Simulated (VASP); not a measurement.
# SiC (F-43m) in VASP: further runs

The runs below take SiC through relaxation of cell and atoms, single point, with LDA.

All numbers are computed with VASP 6.6.1; they aren't measurements. Logs are shortened: lines on timing, memory, paths and dates and some standing lists are left out, and cuts for length are marked.

**Experimental background.**

“Insight into the structural, elastic and electronic properties of a new orthorhombic 6O-SiC polytype”, 2020, pmc:7200658 quotes, for a bulk crystal of SiC: band gap 2.4 eV (indirect).

How close the calculation comes is told below.

**1. The cell of the first run**

It takes space group F-43m (No. 216, cubic). The conventional cell has a = 4.288 Å, b = 4.288 Å, c = 4.288 Å, α = 90.00°, β = 90.00°, γ = 90.00°. Within 2.5 Å of Si (site symmetry -43m) lie 4 C at 1.86 Å. Within 2.5 Å of C (site symmetry -43m) lie 4 Si at 1.86 Å.

**2. Relaxation of cell and atoms, LDA, target pressure 18 GPa, at which the enthalpy is minimised**

Contents of INCAR:

```
SYSTEM = SiC
PREC = Accurate
ENCUT = 600
EDIFF = 1E-7
ISMEAR = 0
SIGMA = 0.01
LREAL = .FALSE.
LASPH = .TRUE.
NELM = 120
ALGO = Normal
ISIF = 3
LWAVE = .FALSE.
LCHARG = .FALSE.
IBRION = 2
NSW = 80
EDIFFG = -0.001
PSTRESS = 180.0
GGA_COMPAT = .FALSE.
NELMIN = 4
```

Contents of KPOINTS:

```
regular mesh
0
G
  12 12 12
  0 0 0
```

Contents of POSCAR:

```
SiC
1.0
    0.0000000000      2.1437760222      2.1437760222
    2.1437760222      0.0000000000      2.1437760222
    2.1437760222      2.1437760222      0.0000000000
Si C
1 1
Direct
    0.0000000000      0.0000000000      0.0000000000
    0.7500000000      0.7500000000      0.7500000000
```

Potentials or basis: VASP PAW LDA potentials, release 64 (Si, C).

Launch:

```console
> cat potpaw_LDA.64/Si/POTCAR potpaw_LDA.64/C/POTCAR > POTCAR
> mpirun -np 1 vasp_std > vasp.out
```

OUTCAR:

```text
SYSTEM = SiC
   PREC = Accurate
   ENCUT = 600
   EDIFF = 1E-7
   ISMEAR = 0
   LREAL = .FALSE.
   LASPH = .TRUE.
   NELM = 120
   ISIF = 3
   IBRION = 2
   NSW = 80
   EDIFFG = -0.001
   PSTRESS = 180.0
   NELMIN = 4

 ion  position               nearest neighbor table
   1  0.000  0.000  0.000-   2 1.86   2 1.86   2 1.86   2 1.86
   2  0.750  0.750  0.750-   1 1.86   1 1.86   1 1.86   1 1.86

  LATTYP: Found a face centered cubic cell.
 ALAT       =     4.2875520444

  Lattice vectors:

 A1 = (   0.0000000000,   2.1437760222,   2.1437760222)
 A2 = (   2.1437760222,   0.0000000000,   2.1437760222)
 A3 = (   2.1437760222,   2.1437760222,   0.0000000000)

Analysis of symmetry for initial positions (statically):
=====================================================================
 Subroutine PRICEL returns:
 Original cell was already a primitive cell.

 Routine SETGRP: Setting up the symmetry group for a
 face centered cubic supercell.

 Subroutine GETGRP returns: Found 24 space group operations
 (whereof 24 operations were pure point group operations)
 out of a pool of 48 trial point group operations.

The static configuration has the point symmetry T_d .

Analysis of symmetry for dynamics (positions and initial velocities):
=====================================================================
 Subroutine PRICEL returns:
 Original cell was already a primitive cell.

 Routine SETGRP: Setting up the symmetry group for a
 face centered cubic supercell.

 Subroutine GETGRP returns: Found 24 space group operations
 (whereof 24 operations were pure point group operations)
 out of a pool of 48 trial point group operations.

The dynamic configuration has the point symmetry T_d .

 Subroutine INISYM returns: Found 24 space group operations
 (whereof 24 operations are pure point group operations),
 and found     1 'primitive' translations

----------------------------------------------------------------------------------------

                                     Primitive cell

  volume of cell :      19.7046

  direct lattice vectors                    reciprocal lattice vectors
     0.000000000  2.143776022  2.143776022    -0.233233320  0.233233320  0.233233320
     2.143776022  0.000000000  2.143776022     0.233233320 -0.233233320  0.233233320
     2.143776022  2.143776022  0.000000000     0.233233320  0.233233320 -0.233233320

  length of vectors
     3.031757125  3.031757125  3.031757125     0.403971961  0.403971961  0.403971961

  position of ions in fractional coordinates (direct lattice)
     0.000000000  0.000000000  0.000000000
     0.750000000  0.750000000  0.750000000

  ion indices of the primitive-cell ions
   primitive index   ion index
                 1           1
                 2           2

----------------------------------------------------------------------------------------

 KPOINTS: regular mesh

Automatic generation of k-mesh.
 Grid dimensions read from file:
 generate k-points for:   12   12   12

 Generating k-lattice:

  Cartesian coordinates                     Fractional coordinates (reciprocal lattice)
    -0.019436110  0.019436110  0.019436110     0.083333333  0.000000000  0.000000000
     0.019436110 -0.019436110  0.019436110     0.000000000  0.083333333  0.000000000
     0.019436110  0.019436110 -0.019436110     0.000000000  0.000000000  0.083333333

  Length of vectors
     0.033664330  0.033664330  0.033664330

  Shift w.r.t. Gamma in fractional coordinates (k-lattice)
     0.000000000  0.000000000  0.000000000

 Subroutine IBZKPT returns following result:
 ===========================================

 Found     72 irreducible k-points:

 Following reciprocal coordinates:
            Coordinates               Weight
  0.000000  0.000000  0.000000      1.000000
  0.083333  0.000000  0.000000      8.000000
  0.166667  0.000000  0.000000      8.000000
  0.250000  0.000000  0.000000      8.000000
  0.333333  0.000000  0.000000      8.000000
  0.416667  0.000000  0.000000      8.000000
[... 16 lines left out ...]
  0.500000  0.166667  0.000000     24.000000
 -0.416667  0.166667  0.000000     24.000000
 [... further k-points ...]
   k-points           NKPTS =     72   k-points in BZ     NKDIM =     72   number of bands    NBANDS=      8
   number of dos      NEDOS =    301   number of ions     NIONS =      2
   total plane-waves  NPLWV =  13824
   dimension x,y,z NGX =    24 NGY =   24 NGZ =   24
   dimension x,y,z NGXF=    48 NGYF=   48 NGZF=   48
   ions per type =               1   1
   NGX,Y,Z   is equivalent  to a cutoff of  13.16, 13.16, 13.16 a.u.
   NGXF,Y,Z  is equivalent  to a cutoff of  26.32, 26.32, 26.32 a.u.
 SYSTEM =  SiC
   PREC   = accura    normal or accurate (medium, high low for compatibility)
   ISTART =      0    job   : 0-new  1-cont  2-samecut
   ICHARG =      2    charge: 1-file 2-atom 10-const
   ISPIN  =      1    spin polarized calculation?
   LNONCOLLINEAR =      F non collinear calculations
   LSORBIT =      F    spin-orbit coupling
   LASPH  =      T    aspherical Exc in radial PAW
   ENCUT  =  600.0 eV  44.10 Ry    6.64 a.u.   6.06  6.06  6.06*2*pi/ulx,y,z
   NELM   =    120;   NELMIN=  4; NELMDL= -5     # of ELM steps
   EDIFF  = 0.1E-06   stopping-criterion for ELM
   LREAL  =      F    real-space projection
   EDIFFG = -.1E-02   stopping-criterion for IOM
   NSW    =     80    number of steps for IOM
   IBRION =      2    ionic relax: 0-MD 1-quasi-New 2-CG
   NFREE  =      1    steps in history (QN), initial steepest desc. (CG)
   ISIF   =      3    stress and relaxation
   ISYM   =      2    0-nonsym 1-usesym 2-fastsym
   POTIM  = 0.5000    time-step for ionic-motion
   TEBEG  =    0.0;   TEEND  =   0.0 temperature during run
   PSTRESS=  180.0 pullay stress
   NELECT =       8.0000    total number of electrons
   NUPDOWN=      -1.0000    fix difference up-down
   EMIN   =  10.00;   EMAX   =-10.00  energy-range for DOS
   EFERMI =   0.00;   METHOD = LEGACY
   ISMEAR =     0;   SIGMA  =   0.01  broadening in eV -4-tet -1-fermi 0-gaus
   EFERMI_NEDOS =   21; number of points for ismear=-14 and -15
   IALGO  =     38    algorithm
   IMIX   =      4    mixing-type and parameters
     AMIX     =   0.40;   BMIX     =  1.00
     AMIX_MAG =   1.60;   BMIX_MAG =  1.00
  volume/ion in A,a.u.               =       9.85        66.49
  Fermi-wavevector in a.u.,A,eV,Ry     =   1.212222  2.290767 19.993512  1.469482
  Thomas-Fermi vector in A             =   2.347713
   LORBIT       =      0    0 simple, 1 ext, 2 COOP (PROOUT), +10 PAW based schemes
   GGA     = CA    functional components
   LHFCALC =     F    Hartree Fock is set to
   AEXX    =    0.0000 exact exchange contribution
   IVDW    =     0    specifies the selected vdW correction
   LEPSILON=     F    determine dielectric tensor
   LRPA    =     F    only Hartree local field effects (RPA)
 conjugate gradient relaxation of ions
 non-spin polarized calculation
 Gauss-broadening in eV      SIGMA  =   0.01
  energy-cutoff  :      600.00
  volume of cell :       19.70
 maximum number of plane-waves:       684
   NGX = 13   NGY = 13   NGZ = 13

--------------------------------------- Ionic step        1  -------------------------------------------

 number of electron       7.9999999 magnetization

 Free energy of the ion-electron system (eV)
  ---------------------------------------------------
  ext. energy  EPLUGINS =         0.00000000
  ---------------------------------------------------
  free energy    TOTEN  =       -16.63079249 eV

  energy without entropy =      -16.63079249  energy(sigma->0) =      -16.63079249

------------------------ aborting loop because EDIFF is reached ----------------------------------------

  FORCE on cell =-STRESS in cart. coord.  units (eV):
  Direction    XX          YY          ZZ          XY          YZ          ZX
  --------------------------------------------------------------------------------------
  -------------------------------------------------------------------------------------
  Total        0.8931403      0.8931403      0.8931403      0.0000000      0.0000000     -0.0000000
  in kB       72.6209672     72.6209672     72.6209672      0.0000000      0.0000000     -0.0000000
  external PRESSURE =    -107.3790328 kB  Pullay stress =     180.0000000 kB
[... 175 lines left out ...]
  enthalpy is  TOTEN    =       -14.4430703222 eV   P V=        2.1294359441

--------------------------------------- Ionic step        6  -------------------------------------------

 number of electron       7.9999999 magnetization

 Free energy of the ion-electron system (eV)
  ---------------------------------------------------
  ext. energy  EPLUGINS =         0.00000000
  ---------------------------------------------------
  free energy    TOTEN  =       -16.57210170 eV

  energy without entropy =      -16.57210170  energy(sigma->0) =      -16.57210170

 E-fermi :   9.1339     XC(G=0): -11.9349

 val. band max:        9.0911353358   @ k =   0.0000   0.0000   0.0000
 cond. band min:      10.3171075606   @ k =   0.5000   0.5000   0.0000
 fundamental gap:      1.2259722248
 Fermi energy:         9.1338775006

 k-point     1 :       0.0000    0.0000    0.0000
  band No.  band energies     occupation
      1      -6.9270      2.00000
      2       9.0911      2.00000
      3       9.0911      2.00000
      4       9.0911      2.00000
      5      16.4294      0.00000
      6      16.9154      0.00000
      7      16.9154      0.00000
      8      16.9154      0.00000
[... 243 lines left out ...]
 k-point    24 :      -0.4167    0.1667    0.0000
  band No.  band energies     occupation
      1      -2.6299      2.00000
      2       0.6320      2.00000
      3       5.8973      2.00000
      4       7.5245      2.00000
      5      14.4263      0.00000
      6      17.4619      0.00000
      7      17.9954      0.00000
      8      20.9835      0.00000

 [... further k-points ...]

------------------------ aborting loop because EDIFF is reached ----------------------------------------

  FORCE on cell =-STRESS in cart. coord.  units (eV):
  Direction    XX          YY          ZZ          XY          YZ          ZX
  --------------------------------------------------------------------------------------
  -------------------------------------------------------------------------------------
  Total        2.1290614      2.1290614      2.1290614      0.0000000      0.0000000      0.0000000
  in kB      180.0025941    180.0025941    180.0025941      0.0000000      0.0000000      0.0000000
  external PRESSURE =       0.0025941 kB  Pullay stress =     180.0000000 kB
[... 17 lines left out ...]
  FREE ENERGIE OF THE ION-ELECTRON SYSTEM (eV)
  ---------------------------------------------------
  free  energy   TOTEN  =       -16.5721016952 eV

  energy  without entropy=      -16.5721016952  energy(sigma->0) =      -16.57210170

  enthalpy is  TOTEN    =       -14.4430709390 eV   P V=        2.1290307563

 reached required accuracy - stopping structural energy minimisation
```

Run time: 23 s. Hardware: 1 thread of Intel Xeon 8481C, shared host; peak memory 0.13 GiB.

What came out:

```yaml
Free_energy: -16.5721 eV
Relaxed_volume: 9.48 Å³/atom
Relaxed_cell: a = 2.993 Å, b = 2.993 Å, c = 2.993 Å, α = 60.00°, β = 60.00°, γ = 60.00°
Space_group_after_relaxing_to_0.1_Å: F-43m (No. 216)
Energy_change_on_relaxing_the_run_minimises_the_enthalpy: +29.3 meV/atom
Ionic_steps: 6
Pressure_after_relaxing: 18.0 GPa
Band_gap_on_the_k_mesh: 1.23 eV (least direct gap 4.59 eV)
```

Step by step:
| step | energy change (eV) | largest force (eV/Å) | pressure (GPa) | volume (Å³) |
| --- | --- | --- | --- | --- |
| 1 | 0.0000 | 0.0000 | 7.26 | 19.70 |
| 2 | 0.2396 | 0.0000 | 37.02 | 17.88 |
| 3 | 0.0574 | 0.0000 | 17.82 | 18.96 |
| 4 | 0.0590 | 0.0000 | 18.05 | 18.95 |
| 5 | 0.0583 | 0.0000 | 17.94 | 18.95 |
| 6 | 0.0587 | 0.0000 | 18.00 | 18.95 |

Final structure:
```cif
data_structure
_symmetry_space_group_name_H-M 'P 1'
_symmetry_Int_Tables_number 1
_cell_length_a 2.9926
_cell_length_b 2.9926
_cell_length_c 2.9926
_cell_angle_alpha 60.000
_cell_angle_beta 60.000
_cell_angle_gamma 60.000
_cell_volume 18.95
loop_
_atom_site_label
_atom_site_type_symbol
_atom_site_fract_x
_atom_site_fract_y
_atom_site_fract_z
_atom_site_occupancy
Si1 Si 0.00000 0.00000 0.00000 1
C1 C 0.75000 0.75000 0.75000 1
```

Levels at points of the mesh, in eV from the valence-band top:
```csv
k point,band 1,band 2,band 3,band 4,band 5,band 6,band 7,band 8
"(0.00, 0.00, 0.00)",-16.02,0.00,0.00,0.00,7.34,7.82,7.82,7.82
"(0.50, 0.00, 0.00)",-12.06,-9.05,-1.07,-1.07,6.21,7.49,7.49,10.42
"(0.50, 0.50, 0.00)",-10.49,-8.10,-3.36,-3.36,1.23,4.51,14.86,14.86
```

Caveat: the cell is relaxed towards a set pressure, so the run minimises the enthalpy, not the energy.

**3. Single point, LDA**

This run uses another cell than the first one, of 10.14 Å³/atom.

Contents of INCAR:

```
SYSTEM = SiC
ALGO     = Normal         ! electronic algorithm
EDIFF    = 1E-6           ! SCF threshold, eV
ENCUT    = 600            ! plane-wave cutoff, eV
GGA_COMPAT= .False.      
ISIF     = 2              ! what is computed and relaxed
ISMEAR   = 0              ! smearing method
LASPH    = .True.         ! aspherical terms in the spheres
LCHARG   = .False.        ! write CHGCAR
LREAL    = .False.        ! projectors in reciprocal space
LWAVE    = .False.        ! write WAVECAR
NBANDS   = 11             ! bands
NELM     = 120            ! most SCF steps
PREC     = Accurate       ! precision mode
SIGMA    = 0.01           ! smearing width, eV
```

Contents of KPOINTS:

```
k-points
0
Gamma
  12 12 12
  0 0 0
```

Contents of POSCAR:

```
SiC
1.0
    0.0000000000      2.1644892769      2.1644892769
    2.1644892769      0.0000000000      2.1644892769
    2.1644892769      2.1644892769      0.0000000000
Si C
1 1
Direct
    0.0000000000      0.0000000000      0.0000000000
    0.7500000000      0.7500000000      0.7500000000
```

Potentials or basis: VASP PAW LDA potentials, release 64 (Si, C).

Launch:

```console
> cat potpaw_LDA.64/Si/POTCAR potpaw_LDA.64/C/POTCAR > POTCAR
> mpirun -np 1 vasp_std > vasp.out
```

Wall time 11 s (1 thread of Intel Xeon 8481C, shared host); peak memory 0.13 GiB.

The run converged. Its results:

| Property | Result |
| --- | --- |
| Free energy | -16.6448 eV |
| Pressure | 0.3 GPa |
| Band gap on the k mesh | 1.29 eV (least direct gap 4.52 eV) |

Levels at points of the mesh, in eV from the valence-band top:
| k point | band 2 | band 3 | band 4 | band 5 | band 6 | band 7 |
| --- | --- | --- | --- | --- | --- | --- |
| (0.00, 0.00, 0.00) | 0.00 | 0.00 | 0.00 | 6.53 | 7.33 | 7.33 |
| (0.50, 0.00, 0.00) | -8.67 | -1.06 | -1.06 | 5.57 | 7.21 | 7.21 |
| (0.50, 0.50, 0.00) | -7.88 | -3.23 | -3.23 | 1.29 | 4.26 | 14.06 |

**4. Against experiment**

Step 3. A measured gap of SiC is 2.4 eV (indirect; quoted in “Insight into the structural, elastic and electronic properties of a new orthorhombic 6O-SiC polytype”, 2020, pmc:7200658); the calculated 1.29 eV misses it by -1.11 eV. The value is that of LDA on a finite k mesh, which can miss the band edges, without temperature or zero-point motion. Semilocal functionals fall short of measured gaps as a rule.
